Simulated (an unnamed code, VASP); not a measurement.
# One calculation of SrTe, two programs

File INCAR:

```
SYSTEM = SrTe
ALGO     = Normal         ! electronic algorithm
EDIFF    = 1E-6           ! SCF threshold, eV
ENCUT    = 500            ! plane-wave cutoff, eV
GGA      = CA             ! functional
GGA_COMPAT= .False.      
ISIF     = 2              ! what is computed and relaxed
ISMEAR   = 0              ! smearing method
LASPH    = .True.         ! aspherical terms in the spheres
LCHARG   = .False.        ! write CHGCAR
LREAL    = .False.        ! projectors in reciprocal space
LWAVE    = .False.        ! write WAVECAR
NBANDS   = 15             ! bands
NELM     = 120            ! most SCF steps
PREC     = Accurate       ! precision mode
SIGMA    = 0.1            ! smearing width, eV
```

File KPOINTS:

```
k-points
0
Gamma
  6 6 6
  0 0 0
```

Contents of POSCAR:

```
SrTe
1.0
    0.0000000000      3.3100000000      3.3100000000
    3.3100000000      0.0000000000      3.3100000000
    3.3100000000      3.3100000000      0.0000000000
Sr Te
1 1
Direct
    0.0000000000      0.0000000000      0.0000000000
    0.5000000000      0.5000000000      0.5000000000
```

Input for the unnamed code:

```yaml
crystal:
  lattice:
    - [0.0, 3.31, 3.31]
    - [3.31, 0.0, 3.31]
    - [3.31, 3.31, 0.0]
  atoms:
    - { symbol: Sr, position: [0.0, 0.0, 0.0] }
    - { symbol: Te, position: [0.5, 0.5, 0.5] }
basis:
  ecutwfc: 420
kpoints:
  mp_grid: { grid: [6, 6, 6] }
hamiltonian:
  xc: lda
  pseudopotentials: { kind: paw, paw: { folder: soft_1 } }
scf:
  occupations: { method: gaussian, width: 0.1 }
output:
  forces: true
  stress: true
  eigenvalues: true
```

Alike in both runs: task single point; functional LDA; k mesh 6 × 6 × 6; occupations gaussian, width 0.1 eV; no spin polarisation.

|  | VASP | unnamed code |
| --- | --- | --- |
| version | VASP 6.6.1 | unnamed code |
| potentials or method | VASP PAW LDA potentials, release 64 (Sr_sv, Te), cutoff 500 eV | scalar-relativistic, plane waves, PAW |
| valence electrons in the cell | 16 | 26 |

VASP gave:

```
gap on the k mesh at the Fermi level (eV) : 1.52
least direct gap on the mesh (eV)         : 2.28
pressure (GPa)                            : -1.4
```

Estimate the unnamed code's values.

gap on the k mesh at the Fermi level (eV): 1.56; least direct gap on the mesh (eV): 2.31; pressure (GPa): -1.5.

LDA's correlation is that of Perdew and Zunger in VASP and of Perdew and Wang (1992) in the unnamed code. VASP's potentials hold 16 valence electrons a cell and the unnamed code's 26, so a difference there can come from the potentials and not from the codes.

Spin-orbit coupling is off throughout.

Run times:

|  | unnamed code | VASP |
| --- | --- | --- |
| wall time | 0.81 s | not given |
| run on | 4 threads | 1 core |
| processor | Intel Xeon 6975P-C (Granite Rapids) | Intel Xeon 6975P-C (Granite Rapids) |
| launch command | `dft run input.yaml --threads 4 --pin off --max-ram 12288MiB --backend cpu --events-out ev --progress --plain --runs-dir out` | `mpirun -np 1 vasp_std > vasp.out` |

Each run was timed once on a shared host, so it is rough. A time includes anything else that the run computed. The unnamed code was a development build.
